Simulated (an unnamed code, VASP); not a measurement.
**One calculation of MgF2, two programs**

```
Mg F
1.0
    -1.54539    2.54069    2.15181
     1.54539   -2.54069    2.15181
     1.54539    2.54069   -2.15181
Mg F
1 2
Cartesian
  1.5454 0.0000 1.5234
  0.0000 3.8489 0.9887
  0.0000 1.2325 0.9887
```

Alike in both runs: task single point; functional PBE; k mesh 10 × 10 × 10; occupations gaussian, width 0.02 eV; no spin polarisation.

|  | VASP | unnamed code |
| --- | --- | --- |
| version | VASP 6.6.1 | unnamed code |
| potentials or method | VASP PAW PBE potentials, release 64 (Mg, F), cutoff 600 eV | scalar-relativistic, plane waves, PAW |
| valence electrons in the cell | 16 | 24 |

```csv
,VASP,unnamed code,unnamed code less VASP
gap on the k mesh at the Fermi level (eV),5.72,5.76,+0.043
pressure (GPa),-1.0,0.0,+0.95
rms of the force components (eV/Å),0.008,0.000,-0.0082
```

Atom by atom the forces differ by 0.008 eV/Å (rms over components). With one functional, cell and mesh, what is left measures potentials, basis and numerics. VASP's potentials hold 16 valence electrons a cell and the unnamed code's 24, so a difference there can come from the potentials and not from the codes.

How long it took:

|  | VASP | unnamed code |
| --- | --- | --- |
| wall time | not given | 18 s |
| run on | 1 core | 1 thread |
| processor | Intel Xeon 8259CL | Arm Neoverse V2 |
| launch command | `mpirun -np 1 vasp_std > vasp.out` | `dft run input.yaml --threads 1 --pin off --max-ram 2560MiB --backend cpu --events-out ev --progress --plain --runs-dir out` |

Each time is that of a single run on a host shared with other jobs, which can slow it. A run may also have computed things that aren't shown. The unnamed code was a development build.
